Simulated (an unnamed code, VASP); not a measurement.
# Two plane-wave programs on Co

File INCAR:

```
SYSTEM = Co
  PREC = Accurate
  ENCUT = 520
  EDIFF = 1E-6
  ISMEAR = -1
  SIGMA = 0.08
  LREAL = .False.
  LASPH = .True.
  NELM = 150
  ALGO = Normal
  ISIF = 2
  LWAVE = .False.
  LCHARG = .False.
  ISPIN = 2
  MAGMOM = 2 2
  LORBIT = 11
  LMAXMIX = 4
  GGA = PE
  NBANDS = 20
```

Contents of KPOINTS:

```
Automatic mesh
0
Gamma
  15 15 8
  0 0 0
```

The input POSCAR:

```
Co
1.0
    2.5883391615      0.0000000000      0.0000000000
   -1.2941695808      2.2415674674      0.0000000000
    0.0000000000      0.0000000000      4.2012768419
Co
2
Direct
    0.3333333333      0.6666666667      0.2500000000
    0.6666666667      0.3333333333      0.7500000000
```

Input for the unnamed code:

```yaml
crystal:
  lattice:
    - [2.5883391615, 0.0, 0.0]
    - [-1.2941695808, 2.2415674674, 0.0]
    - [0.0, 0.0, 4.2012768419]
  atoms:
    - { symbol: Co, position: [0.3333333333, 0.6666666667, 0.25], spin: 2.0 }
    - { symbol: Co, position: [0.6666666667, 0.3333333333, 0.75], spin: 2.0 }
magnetization:
  spin_polarized: true
kpoints:
  mp_grid: { grid: [15, 15, 8] }
scf:
  occupations: { method: fermi_dirac, width: 0.08 }
  lower_state_search: "off"
hamiltonian:
  xc: pbe
  pseudopotentials: { kind: paw }
output:
  forces: true
  stress: true
  eigenvalues: true
  populations: true
```

Change from the starting cell: volume scaled by 1.1, PAW files.

Alike in both runs: task single point; functional PBE; k mesh 15 × 15 × 8; occupations fermi-dirac, width 0.08 eV; collinear spin.

```csv
,VASP,unnamed code
version,VASP 6.6.1,unnamed code
potentials or method,"VASP PAW PBE potentials, release 64 (Co)","PAW with the unnamed code's default frozen-core files, scalar-relativistic"
plane-wave cutoff (eV),520,420
valence electrons in the cell,18,34
```

|  | VASP | unnamed code | unnamed code less VASP |
| --- | --- | --- | --- |
| pressure (GPa) | -19.0 | -18.9 | +0.14 |
| traceless stress, the component that is largest in VASP (GPa) | -0.03 | 0.09 | +0.116 |
| net moment per atom (μB) | 1.67 | 1.68 | +0.007 |
| size of the moment on the site where the two differ most (μB) | 1.71 | 1.77 | +0.053 |

Site moments also hang on the region over which each program counts them. VASP's potentials hold 18 valence electrons a cell and the unnamed code's 34, so a difference there can come from the potentials and not from the codes.

Cost of the runs:

|  | unnamed code | VASP |
| --- | --- | --- |
| wall time | 11 s | not given |
| run on | 1 thread | 1 core |
| processor | Intel Xeon Platinum 8275CL (Skylake/Cascade Lake) | virtual AMD Turin |
| launch command | `dft run input.yaml --threads 1 --pin off --max-ram 3072MiB --backend cpu --events-out ev --progress --plain --runs-dir out` | `mpirun -np 1 vasp_std > vasp.out` |

Each time is that of a single run on a host shared with other jobs, which can slow it. A run may also have computed things that aren't shown. The unnamed code was a development build.
